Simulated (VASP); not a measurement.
# SnGe2 (Fm-3m) in VASP: a series of runs

SnGe2 is run at these levels: PBE; tasks: single point.

Everything below comes from runs of VASP 6.6.1. Logs are shortened: lines on timing, memory, paths and dates and some standing lists are left out, and cuts for length are marked.

### Step 1. The cell of the first run

The structure is cubic, space group Fm-3m (No. 225). Conventional cell: a = 6.773 Å, b = 6.773 Å, c = 6.773 Å, α = 90.00°, β = 90.00°, γ = 90.00°. Within 3.9 Å of Sn (site symmetry m-3m) lie 8 Ge at 2.93 Å. Ge (site symmetry -43m) has 4 Sn at 2.93 Å and 6 Ge at 3.39 Å within 3.9 Å.

The cell was generated, and may not be a known phase.

### Step 2. Single point, PBE

File INCAR:

```
SYSTEM = SnGe2
  PREC = Accurate
  ENCUT = 500
  EDIFF = 1E-6
  ISMEAR = 0
  SIGMA = 0.2
  LREAL = .False.
  LASPH = .True.
  NELM = 120
  ALGO = Normal
  ISIF = 2
  LWAVE = .False.
  LCHARG = .False.
  GGA = PE
  NBANDS = 28
  GGA_COMPAT = .False.
```

File KPOINTS:

```
Automatic mesh
0
Gamma
  5 5 5
  0 0 0
```

File POSCAR:

```
SnGe2
1.0
    0.0000000000      3.3862640602      3.3862640602
    3.3862640602      0.0000000000      3.3862640602
    3.3862640602      3.3862640602      0.0000000000
Sn Ge
1 2
Direct
    0.0000000000      0.0000000000      0.0000000000
    0.2500000000      0.2500000000      0.2500000000
    0.7500000000      0.7500000000      0.7500000000
```

Potentials or basis: VASP PAW PBE potentials, release 64 (Sn_d, Ge_d).

The run is started by

```
$ cat potpaw_PBE.64/Sn_d/POTCAR potpaw_PBE.64/Ge_d/POTCAR > POTCAR
$ mpirun -np 1 vasp_std > vasp.out
```

OUTCAR:

```text
SYSTEM = SnGe2
   PREC = Accurate
   ENCUT = 500
   EDIFF = 1E-6
   ISMEAR = 0
   LREAL = .False.
   LASPH = .True.
   NELM = 120
   ISIF = 2
   GGA = PE

 ion  position               nearest neighbor table
   1  0.000  0.000  0.000-   3 2.93   3 2.93   3 2.93   2 2.93   2 2.93   2 2.93   3 2.93   2 2.93

   2  0.250  0.250  0.250-   1 2.93   1 2.93   1 2.93   1 2.93
   3  0.750  0.750  0.750-   1 2.93   1 2.93   1 2.93   1 2.93

  LATTYP: Found a face centered cubic cell.
 ALAT       =     6.7725281204

  Lattice vectors:

 A1 = (   0.0000000000,   3.3862640602,   3.3862640602)
 A2 = (   3.3862640602,   0.0000000000,   3.3862640602)
 A3 = (   3.3862640602,   3.3862640602,   0.0000000000)

Analysis of symmetry for initial positions (statically):
=====================================================================
 Subroutine PRICEL returns:
 Original cell was already a primitive cell.

 Routine SETGRP: Setting up the symmetry group for a
 face centered cubic supercell.

 Subroutine GETGRP returns: Found 48 space group operations
 (whereof 48 operations were pure point group operations)
 out of a pool of 48 trial point group operations.

The static configuration has the point symmetry O_h .

Analysis of symmetry for dynamics (positions and initial velocities):
=====================================================================
 Subroutine PRICEL returns:
 Original cell was already a primitive cell.

 Routine SETGRP: Setting up the symmetry group for a
 face centered cubic supercell.

 Subroutine GETGRP returns: Found 48 space group operations
 (whereof 48 operations were pure point group operations)
 out of a pool of 48 trial point group operations.

The dynamic configuration has the point symmetry O_h .

 Subroutine INISYM returns: Found 48 space group operations
 (whereof 48 operations are pure point group operations),
 and found     1 'primitive' translations

----------------------------------------------------------------------------------------

                                     Primitive cell

  volume of cell :      77.6591

  direct lattice vectors                    reciprocal lattice vectors
     0.000000000  3.386264060  3.386264060    -0.147655349  0.147655349  0.147655349
     3.386264060  0.000000000  3.386264060     0.147655349 -0.147655349  0.147655349
     3.386264060  3.386264060  0.000000000     0.147655349  0.147655349 -0.147655349

  length of vectors
     4.788900560  4.788900560  4.788900560     0.255746566  0.255746566  0.255746566

  position of ions in fractional coordinates (direct lattice)
     0.000000000  0.000000000  0.000000000
     0.250000000  0.250000000  0.250000000
     0.750000000  0.750000000  0.750000000

  ion indices of the primitive-cell ions
   primitive index   ion index
                 1           1
                 2           2
                 3           3

----------------------------------------------------------------------------------------

 KPOINTS: Automatic mesh

Automatic generation of k-mesh.
 Grid dimensions read from file:
 generate k-points for:    5    5    5

 Generating k-lattice:

  Cartesian coordinates                     Fractional coordinates (reciprocal lattice)
    -0.029531070  0.029531070  0.029531070     0.200000000  0.000000000  0.000000000
     0.029531070 -0.029531070  0.029531070     0.000000000  0.200000000  0.000000000
     0.029531070  0.029531070 -0.029531070     0.000000000  0.000000000  0.200000000

  Length of vectors
     0.051149313  0.051149313  0.051149313

  Shift w.r.t. Gamma in fractional coordinates (k-lattice)
     0.000000000  0.000000000  0.000000000

 Subroutine IBZKPT returns following result:
 ===========================================

 Found     10 irreducible k-points:

 Following reciprocal coordinates:
            Coordinates               Weight
  0.000000  0.000000  0.000000      1.000000
  0.200000  0.000000  0.000000      8.000000
  0.400000  0.000000  0.000000      8.000000
  0.200000  0.200000  0.000000      6.000000
  0.400000  0.200000  0.000000     24.000000
 -0.400000  0.200000  0.000000     24.000000
 -0.200000  0.200000  0.000000     12.000000
  0.400000  0.400000  0.000000      6.000000
 -0.400000  0.400000  0.000000     12.000000
 -0.400000  0.400000  0.200000     24.000000
   k-points           NKPTS =     10   k-points in BZ     NKDIM =     10   number of bands    NBANDS=     28
   number of dos      NEDOS =    301   number of ions     NIONS =      3
   total plane-waves  NPLWV =  46656
   dimension x,y,z NGX =    36 NGY =   36 NGZ =   36
   dimension x,y,z NGXF=    72 NGYF=   72 NGZF=   72
   ions per type =               1   2
   NGX,Y,Z   is equivalent  to a cutoff of  12.50, 12.50, 12.50 a.u.
   NGXF,Y,Z  is equivalent  to a cutoff of  24.99, 24.99, 24.99 a.u.
 SYSTEM =  SnGe2
   PREC   = accura    normal or accurate (medium, high low for compatibility)
   ISTART =      0    job   : 0-new  1-cont  2-samecut
   ICHARG =      2    charge: 1-file 2-atom 10-const
   ISPIN  =      1    spin polarized calculation?
   LNONCOLLINEAR =      F non collinear calculations
   LSORBIT =      F    spin-orbit coupling
   LASPH  =      T    aspherical Exc in radial PAW
   ENCUT  =  500.0 eV  36.75 Ry    6.06 a.u.   8.73  8.73  8.73*2*pi/ulx,y,z
   NELM   =    120;   NELMIN=  2; NELMDL= -5     # of ELM steps
   EDIFF  = 0.1E-05   stopping-criterion for ELM
   LREAL  =      F    real-space projection
   EDIFFG = 0.1E-04   stopping-criterion for IOM
   NSW    =      0    number of steps for IOM
   IBRION =     -1    ionic relax: 0-MD 1-quasi-New 2-CG
   NFREE  =      0    steps in history (QN), initial steepest desc. (CG)
   ISIF   =      2    stress and relaxation
   ISYM   =      2    0-nonsym 1-usesym 2-fastsym
   POTIM  = 0.5000    time-step for ionic-motion
   TEBEG  =    0.0;   TEEND  =   0.0 temperature during run
   PSTRESS=    0.0 pullay stress
   NELECT =      42.0000    total number of electrons
   NUPDOWN=      -1.0000    fix difference up-down
   EMIN   =  10.00;   EMAX   =-10.00  energy-range for DOS
   EFERMI =   0.00;   METHOD = LEGACY
   ISMEAR =     0;   SIGMA  =   0.20  broadening in eV -4-tet -1-fermi 0-gaus
   EFERMI_NEDOS =   21; number of points for ismear=-14 and -15
   IALGO  =     38    algorithm
   IMIX   =      4    mixing-type and parameters
     AMIX     =   0.40;   BMIX     =  1.00
     AMIX_MAG =   1.60;   BMIX_MAG =  1.00
  volume/ion in A,a.u.               =      25.89       174.69
  Fermi-wavevector in a.u.,A,eV,Ry     =   1.333809  2.520534 24.205411  1.779048
  Thomas-Fermi vector in A             =   2.462639
   LORBIT       =      0    0 simple, 1 ext, 2 COOP (PROOUT), +10 PAW based schemes
   GGA     = PE    functional components
   LHFCALC =     F    Hartree Fock is set to
   AEXX    =    0.0000 exact exchange contribution
   IVDW    =     0    specifies the selected vdW correction
   LEPSILON=     F    determine dielectric tensor
   LRPA    =     F    only Hartree local field effects (RPA)
 non-spin polarized calculation
 Gauss-broadening in eV      SIGMA  =   0.20
  energy-cutoff  :      500.00
  volume of cell :       77.66
 maximum number of plane-waves:      1989
   NGX = 17   NGY = 17   NGZ = 17

 number of electron      42.0000032 magnetization

 Free energy of the ion-electron system (eV)
  ---------------------------------------------------
  ext. energy  EPLUGINS =         0.00000000
  ---------------------------------------------------
  free energy    TOTEN  =       -11.76321098 eV

  energy without entropy =      -11.71422448  energy(sigma->0) =      -11.73871773

 E-fermi :   5.4137     XC(G=0):  -9.8227

 val. band max:        5.4019173529   @ k =   0.2000   0.0000   0.0000
 cond. band min:       5.4853021769   @ k =   0.4000   0.2000   0.0000
 fundamental gap:      0.0833848240
 Fermi energy:         5.4136591005

 k-point     1 :       0.0000    0.0000    0.0000
  band No.  band energies     occupation
      1     -19.2302      2.00000
      2     -19.2302      2.00000
      3     -19.2224      2.00000
      4     -19.2224      2.00000
      5     -19.2224      2.00000
      6     -19.2061      2.00000
[... 20 lines left out ...]
     27       8.6745      0.00000
     28      11.2646      0.00000

 k-point     2 :       0.2000    0.0000    0.0000
  band No.  band energies     occupation
      1     -19.2257      2.00000
      2     -19.2257      2.00000
      3     -19.2218      2.00000
      4     -19.2209      2.00000
      5     -19.2209      2.00000
      6     -19.2076      2.00000
[... 20 lines left out ...]
     27       8.8701      0.00000
     28      12.8198      0.00000

 k-point     3 :       0.4000    0.0000    0.0000
  band No.  band energies     occupation
      1     -19.2180      2.00000
      2     -19.2169      2.00000
      3     -19.2169      2.00000
      4     -19.2141      2.00000
      5     -19.2141      2.00000
      6     -19.2115      2.00000
[... 20 lines left out ...]
     27      12.0879      0.00000
     28      12.7931      0.00000

 k-point     4 :       0.2000    0.2000    0.0000
  band No.  band energies     occupation
      1     -19.2293      2.00000
      2     -19.2234      2.00000
      3     -19.2201      2.00000
      4     -19.2199      2.00000
      5     -19.2199      2.00000
      6     -19.2084      2.00000
[... 20 lines left out ...]
     27       9.7769      0.00000
     28      11.6916      0.00000

 k-point     5 :       0.4000    0.2000    0.0000
  band No.  band energies     occupation
      1     -19.2245      2.00000
      2     -19.2224      2.00000
      3     -19.2168      2.00000
      4     -19.2165      2.00000
      5     -19.2118      2.00000
      6     -19.2113      2.00000
[... 20 lines left out ...]
     27      11.1218      0.00000
     28      12.9407      0.00000

 k-point     6 :      -0.4000    0.2000    0.0000
  band No.  band energies     occupation
      1     -19.2183      2.00000
      2     -19.2169      2.00000
      3     -19.2161      2.00000
      4     -19.2157      2.00000
      5     -19.2141      2.00000
      6     -19.2122      2.00000
[... 20 lines left out ...]
     27      12.1580      0.00000
     28      12.9797      0.00000

 k-point     7 :      -0.2000    0.2000    0.0000
  band No.  band energies     occupation
      1     -19.2242      2.00000
      2     -19.2213      2.00000
      3     -19.2193      2.00000
      4     -19.2169      2.00000
      5     -19.2146      2.00000
      6     -19.2114      2.00000
[... 20 lines left out ...]
     27      11.0918      0.00000
     28      12.7105      0.00000

 k-point     8 :       0.4000    0.4000    0.0000
  band No.  band energies     occupation
      1     -19.2279      2.00000
      2     -19.2251      2.00000
      3     -19.2158      2.00000
      4     -19.2158      2.00000
      5     -19.2121      2.00000
      6     -19.2121      2.00000
[... 20 lines left out ...]
     27      11.6924      0.00000
     28      12.8491      0.00000

 k-point     9 :      -0.4000    0.4000    0.0000
  band No.  band energies     occupation
      1     -19.2237      2.00000
      2     -19.2230      2.00000
      3     -19.2159      2.00000
      4     -19.2142      2.00000
      5     -19.2141      2.00000
      6     -19.2138      2.00000
[... 20 lines left out ...]
     27      11.6166      0.00000
     28      13.5091      0.00000

 k-point    10 :      -0.4000    0.4000    0.2000
  band No.  band energies     occupation
      1     -19.2218      2.00000
      2     -19.2210      2.00000
      3     -19.2162      2.00000
      4     -19.2150      2.00000
      5     -19.2150      2.00000
      6     -19.2126      2.00000
[... 20 lines left out ...]
     27      12.1447      0.00000
     28      13.0204      0.00000

------------------------ aborting loop because EDIFF is reached ----------------------------------------

  FORCE on cell =-STRESS in cart. coord.  units (eV):
  Direction    XX          YY          ZZ          XY          YZ          ZX
  --------------------------------------------------------------------------------------
  -------------------------------------------------------------------------------------
  Total        0.2808167      0.2808167      0.2808167      0.0000000     -0.0000000      0.0000000
  in kB        5.7935010      5.7935010      5.7935010      0.0000000     -0.0000000      0.0000000
  external PRESSURE =       5.7935010 kB  Pullay stress =       0.0000000 kB

 VOLUME and BASIS-vectors are now :
 -----------------------------------------------------------------------------
  energy-cutoff  :      500.00
  volume of cell :       77.66
      direct lattice vectors                 reciprocal lattice vectors
     0.000000000  3.386264060  3.386264060    -0.147655349  0.147655349  0.147655349
     3.386264060  0.000000000  3.386264060     0.147655349 -0.147655349  0.147655349
     3.386264060  3.386264060  0.000000000     0.147655349  0.147655349 -0.147655349

 POSITION                                       TOTAL-FORCE (eV/Angst)
 -----------------------------------------------------------------------------------
      0.00000      0.00000      0.00000         0.000000      0.000000      0.000000
      1.69313      1.69313      1.69313         0.000000      0.000000      0.000000
      5.07940      5.07940      5.07940        -0.000000     -0.000000     -0.000000
 -----------------------------------------------------------------------------------
    total drift:                                0.000000      0.000000      0.000000

  FREE ENERGIE OF THE ION-ELECTRON SYSTEM (eV)
  ---------------------------------------------------
  free  energy   TOTEN  =       -11.7632109752 eV

  energy  without entropy=      -11.7142244795  energy(sigma->0) =      -11.73871773
```

It took 23 s on 1 thread of Intel Xeon 8259CL, shared host; peak memory 0.2 GiB.

What came out:

- Free energy: -11.7632 eV
- Pressure: 0.6 GPa
- Band gap on the k mesh: zero (bands 21 and 22 overlap by 1.01 eV)

Caveat: spin-orbit coupling is left out, which moves the levels of the heavy elements.

(Continued in part 2 of 2.)

The gap in the log of VASP goes by the Fermi energy; the results here count the filled bands.